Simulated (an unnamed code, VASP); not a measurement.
# Two plane-wave programs on Na

Contents of INCAR:

```
PREC     = Accurate       # precision mode
ENCUT    = 520            # plane-wave cutoff, eV
EDIFF    = 1E-6           # SCF threshold, eV
ISMEAR   = 0              # smearing method
SIGMA    = 0.15           # smearing width, eV
LREAL    = F              # projectors in reciprocal space
LASPH    = T              # aspherical terms in the spheres
NELM     = 60             # most SCF steps
ALGO     = Fast           # electronic algorithm
ISIF     = 2              # what is computed and relaxed
LWAVE    = F              # write WAVECAR
LCHARG   = F              # write CHGCAR
GGA      = PS             # functional
NBANDS   = 10             # bands
```

Contents of KPOINTS:

```
regular mesh
0
Gamma
  18 18 18
```

File POSCAR:

```
Na
1.0
   -1.8598008717      2.1254867106      2.1254867106
    2.1254867106     -1.8598008717      2.1254867106
    2.1254867106      2.1254867106     -1.8598008717
Na
1
Direct
    0.0000000000      0.0000000000      0.0000000000
```

Input for the unnamed code:

```yaml
crystal:
  lattice:
    - [-1.8598008717, 2.1254867106, 2.1254867106]
    - [2.1254867106, -1.8598008717, 2.1254867106]
    - [2.1254867106, 2.1254867106, -1.8598008717]
  atoms:
    - { symbol: Na, position: [0.0, 0.0, 0.0] }
basis:
  ecutwfc: 420
kpoints:
  mp_grid: { grid: [18, 18, 18] }
hamiltonian:
  xc: pbesol
scf:
  occupations: { method: gaussian, width: 0.15 }
output:
  forces: true
  stress: true
  eigenvalues: true
  write_density: true
  write_potential: true
  elf: true
  volumetric_format: npy
```

Alike in both runs: task single point; functional PBEsol; k mesh 18 × 18 × 18; occupations gaussian, width 0.15 eV; no spin polarisation.

```csv
,VASP,unnamed code
version,VASP 6.6.1,unnamed code
potentials or method,"VASP PAW PBE potentials, release 64 (Na_pv)","scalar-relativistic, plane waves, PAW"
plane-wave cutoff (eV),520,420
valence electrons in the cell,7,9
```

VASP gave:

| Property | Result |
| --- | --- |
| gap on the k mesh at the Fermi level (eV) | none |
| pressure (GPa) | -0.1 |
| traceless stress, the component that is largest in VASP (GPa) | -0.49 |

Q: Estimate the unnamed code's values.

A: gap on the k mesh at the Fermi level (eV): none; pressure (GPa): -0.2; traceless stress, the component that is largest in VASP (GPa): -0.49.

VASP's potentials were made for PBE, not for PBEsol. A gap of «none» marks a metal or a gap that the smearing closes. The functional is the same, so the differences come from potentials, cutoffs and numerics. VASP's potentials hold 7 valence electrons a cell and the unnamed code's 9, so a difference there can come from the potentials and not from the codes.

Run times:

|  | unnamed code | VASP |
| --- | --- | --- |
| wall time | 9.2 s | not given |
| run on | 1 thread | 1 core |
| processor | Arm Neoverse V2 | Intel Xeon 6975P-C (Granite Rapids) |
| launch command | `dft run input.yaml --threads 1 --pin off --max-ram 2560MiB --backend cpu --events-out ev --progress --plain --runs-dir out` | `mpirun -np 1 vasp_std > vasp.out` |

Each run was timed once on a host shared with other jobs, which can slow it. A run may also have computed things that aren't shown. The unnamed code was a development build.
